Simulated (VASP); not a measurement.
# ZrO2 (R-3m) in VASP: single point with r2SCAN

Aim: the single point of ZrO2 with r2SCAN.

All numbers are computed with VASP 6.6.1; they aren't measurements. Logs are shortened: lines on timing, memory, paths and dates and some standing lists are left out, and cuts for length are marked.

**1. The cell of the first run**

The structure is trigonal, space group R-3m (No. 166). Conventional cell: a = 3.599 Å, b = 3.599 Å, c = 9.036 Å, α = 90.00°, β = 90.00°, γ = 120.00°. Zr (site symmetry -3m) has 8 O at 2.21 to 2.25 Å within 2.9 Å. Within 2.9 Å of O (site symmetry 3m) lie 4 Zr at 2.21 to 2.25 Å and 6 O at 2.56 to 2.58 Å.

**2. Single point, r2SCAN (strain along [111] +2.5%)**

Input file POSCAR:

```
ZrO2
1.0
    0.0424118931      2.5871254791      2.5871254791
    2.5871254791      0.0424118931      2.5871254791
    2.5871254791      2.5871254791      0.0424118931
Zr O
1 2
Direct
    0.0000000000      0.0000000000      0.0000000000
    0.2491389597      0.2491389597      0.2491389597
    0.7508610403      0.7508610403      0.7508610403
```

Input file INCAR.step1:

```
SYSTEM = ZrO2
PREC = Accurate ; ENCUT = 520
ISMEAR = 0 ; SIGMA = 0.01
LREAL = .FALSE. ; LASPH = .TRUE.
NELM = 80 ; NBANDS = 19
GGA = PE ; ALGO = Normal
EDIFF = 1E-4 ; LWAVE = .TRUE.
LCHARG = .FALSE.
```

Input file INCAR.step2:

```
SYSTEM = ZrO2
PREC = Accurate ; ENCUT = 520
EDIFF = 1E-7 ; ISMEAR = 0
SIGMA = 0.01 ; LREAL = .FALSE.
LASPH = .TRUE. ; NELM = 80
ALGO = Normal ; ISIF = 2
LWAVE = .FALSE. ; LCHARG = .FALSE.
METAGGA = R2SCAN ; LMIXTAU = .TRUE.
NBANDS = 19 ; ISTART = 1
```

Input file KPOINTS:

```
regular mesh
0
G
  8 8 8
  0 0 0
```

Potentials or basis: VASP PAW PBE potentials, release 64 (Zr_sv, O).

Run with:

```bash
$ cat potpaw_PBE.64/Zr_sv/POTCAR potpaw_PBE.64/O/POTCAR > POTCAR
$ cp INCAR.step1 INCAR
$ mpirun -np 1 vasp_std > vasp.out
$ cp INCAR.step2 INCAR
$ mpirun -np 1 vasp_std > vasp.out
```

OUTCAR:

```text
SYSTEM = ZrO2
   PREC = Accurate
   ENCUT = 520
   EDIFF = 1E-7
   ISMEAR = 0
   LREAL = .FALSE.
   LASPH = .TRUE.
   NELM = 80
   ISIF = 2
   METAGGA = R2SCAN
   ISTART = 1

 ion  position               nearest neighbor table
   1  0.000  0.000  0.000-   3 2.21   3 2.21   3 2.21   2 2.21   2 2.21   2 2.21   3 2.25   2 2.25

   2  0.249  0.249  0.249-   1 2.21   1 2.21   1 2.21   1 2.25
   3  0.751  0.751  0.751-   1 2.21   1 2.21   1 2.21   1 2.25

  LATTYP: Found a trigonal (rhomboedric) cell.
 ALAT       =     3.6589937494
 COS(alpha) =     0.5163240629

  Lattice vectors:

 A1 = (   0.0424118931,   2.5871254791,   2.5871254791)
 A2 = (   2.5871254791,   0.0424118931,   2.5871254791)
 A3 = (   2.5871254791,   2.5871254791,   0.0424118931)

Analysis of symmetry for initial positions (statically):
=====================================================================
 Subroutine PRICEL returns:
 Original cell was already a primitive cell.

 Routine SETGRP: Setting up the symmetry group for a
 trigonal (rhombohedral) supercell.

 Subroutine GETGRP returns: Found 12 space group operations
 (whereof 12 operations were pure point group operations)
 out of a pool of 12 trial point group operations.

The static configuration has the point symmetry D_3d.

Analysis of symmetry for dynamics (positions and initial velocities):
=====================================================================
 Subroutine PRICEL returns:
 Original cell was already a primitive cell.

 Routine SETGRP: Setting up the symmetry group for a
 trigonal (rhombohedral) supercell.

 Subroutine GETGRP returns: Found 12 space group operations
 (whereof 12 operations were pure point group operations)
 out of a pool of 12 trial point group operations.

The dynamic configuration has the point symmetry D_3d.

 Subroutine INISYM returns: Found 12 space group operations
 (whereof 12 operations are pure point group operations),
 and found     1 'primitive' translations

----------------------------------------------------------------------------------------

                                     Primitive cell

  volume of cell :      33.7809

  direct lattice vectors                    reciprocal lattice vectors
     0.042411893  2.587125479  2.587125479    -0.198083212  0.194888321  0.194888321
     2.587125479  0.042411893  2.587125479     0.194888321 -0.198083212  0.194888321
     2.587125479  2.587125479  0.042411893     0.194888321  0.194888321 -0.198083212

  length of vectors
     3.658993749  3.658993749  3.658993749     0.339411070  0.339411070  0.339411070
[... 78 lines left out ...]
   LNONCOLLINEAR =      F non collinear calculations
   LSORBIT =      F    spin-orbit coupling
   LASPH  =      T    aspherical Exc in radial PAW
   ENCUT  =  520.0 eV  38.22 Ry    6.18 a.u.   6.80  6.80  6.80*2*pi/ulx,y,z
   NELM   =     80;   NELMIN=  2; NELMDL=  0     # of ELM steps
   EDIFF  = 0.1E-06   stopping-criterion for ELM
   LREAL  =      F    real-space projection
   EDIFFG = 0.1E-05   stopping-criterion for IOM
   NSW    =      0    number of steps for IOM
   IBRION =     -1    ionic relax: 0-MD 1-quasi-New 2-CG
   NFREE  =      0    steps in history (QN), initial steepest desc. (CG)
   ISIF   =      2    stress and relaxation
   ISYM   =      2    0-nonsym 1-usesym 2-fastsym
   POTIM  = 0.5000    time-step for ionic-motion
   TEBEG  =    0.0;   TEEND  =   0.0 temperature during run
   PSTRESS=    0.0 pullay stress
   NELECT =      24.0000    total number of electrons
   NUPDOWN=      -1.0000    fix difference up-down
   EMIN   =  10.00;   EMAX   =-10.00  energy-range for DOS
   EFERMI =   0.00;   METHOD = LEGACY
   ISMEAR =     0;   SIGMA  =   0.01  broadening in eV -4-tet -1-fermi 0-gaus
   EFERMI_NEDOS =   21; number of points for ismear=-14 and -15
   IALGO  =     38    algorithm
   IMIX   =      4    mixing-type and parameters
     AMIX     =   0.40;   BMIX     =  1.00
     AMIX_MAG =   1.60;   BMIX_MAG =  1.00
  volume/ion in A,a.u.               =      11.26        75.99
  Fermi-wavevector in a.u.,A,eV,Ry     =   1.460792  2.760497 29.033653  2.133913
  Thomas-Fermi vector in A             =   2.577200
   LORBIT       =      0    0 simple, 1 ext, 2 COOP (PROOUT), +10 PAW based schemes
   METAGGA = R2SCAN    functional components
   LHFCALC =     F    Hartree Fock is set to
   AEXX    =    0.0000 exact exchange contribution
   IVDW    =     0    specifies the selected vdW correction
   LEPSILON=     F    determine dielectric tensor
   LRPA    =     F    only Hartree local field effects (RPA)
 non-spin polarized calculation
 Gauss-broadening in eV      SIGMA  =   0.01
  energy-cutoff  :      520.00
  volume of cell :       33.78
 maximum number of plane-waves:       926
   NGX = 13   NGY = 13   NGZ = 13

 number of electron      23.9999993 magnetization

 Free energy of the ion-electron system (eV)
  ---------------------------------------------------
  ext. energy  EPLUGINS =         0.00000000
  ---------------------------------------------------
  free energy    TOTEN  =       -45.83763740 eV

  energy without entropy =      -45.83763740  energy(sigma->0) =      -45.83763740

 E-fermi :   6.7945     XC(G=0): -12.3918

 val. band max:        6.6411548956   @ k =   0.5000   0.5000  -0.0000
 cond. band min:      10.4396964024   @ k =   0.0000   0.0000   0.0000
 fundamental gap:      3.7985415068
 Fermi energy:         6.7944898324

 k-point     1 :       0.0000    0.0000    0.0000
  band No.  band energies     occupation
      1     -43.0683      2.00000
      2     -20.1670      2.00000
      3     -20.1560      2.00000
      4     -20.1560      2.00000
      5     -12.4354      2.00000
      6      -9.9902      2.00000
[... 505 lines left out ...]
      6     -10.5189      2.00000
[... 11 lines left out ...]
     18      16.8583      0.00000
     19      20.9822      0.00000

 [... further k-points ...]
[... 5 lines left out ...]
  --------------------------------------------------------------------------------------
  -------------------------------------------------------------------------------------
  Total       -1.1855685     -1.1855685     -1.1855685     -0.2250182     -0.2250182     -0.2250182
  in kB      -56.2298148    -56.2298148    -56.2298148    -10.6722900    -10.6722900    -10.6722900
  external PRESSURE =     -56.2298148 kB  Pullay stress =       0.0000000 kB

 VOLUME and BASIS-vectors are now :
 -----------------------------------------------------------------------------
  energy-cutoff  :      520.00
  volume of cell :       33.78
      direct lattice vectors                 reciprocal lattice vectors
     0.042411893  2.587125479  2.587125479    -0.198083212  0.194888321  0.194888321
     2.587125479  0.042411893  2.587125479     0.194888321 -0.198083212  0.194888321
     2.587125479  2.587125479  0.042411893     0.194888321  0.194888321 -0.198083212

 POSITION                                       TOTAL-FORCE (eV/Angst)
 -----------------------------------------------------------------------------------
      0.00000      0.00000      0.00000        -0.000000     -0.000000      0.000000
      1.29967      1.29967      1.29967        -0.002585     -0.002585     -0.002585
      3.91699      3.91699      3.91699         0.002585      0.002585      0.002585
 -----------------------------------------------------------------------------------
    total drift:                                0.000000     -0.000000      0.000000

  FREE ENERGIE OF THE ION-ELECTRON SYSTEM (eV)
  ---------------------------------------------------
  free  energy   TOTEN  =       -45.8376374015 eV

  energy  without entropy=      -45.8376374015  energy(sigma->0) =      -45.83763740
```

It took 3.1 min on 1 thread of Intel Xeon 6975P-C, shared host; peak memory 0.19 GiB.

Results:

- Free energy: -45.8376 eV
- Pressure: -5.6 GPa
- Largest force: 0.004 eV/Å
- Band gap on the k mesh: 3.80 eV, indirect (least direct gap 4.18 eV)

Forces on the atoms (eV/Å):
```
Zr   0.000  0.000  0.000
O   -0.003 -0.003 -0.003
O    0.003  0.003  0.003
```

Stress tensor (GPa, compression positive):
```
-5.62 -1.07 -1.07
-1.07 -5.62 -1.07
-1.07 -1.07 -5.62
```

Caveat: the cell differs from its parent crystal (strain along [111] +2.5%); the PAW data sets were made with another functional, which shifts forces and pressure a little. A k mesh can miss the band edges.
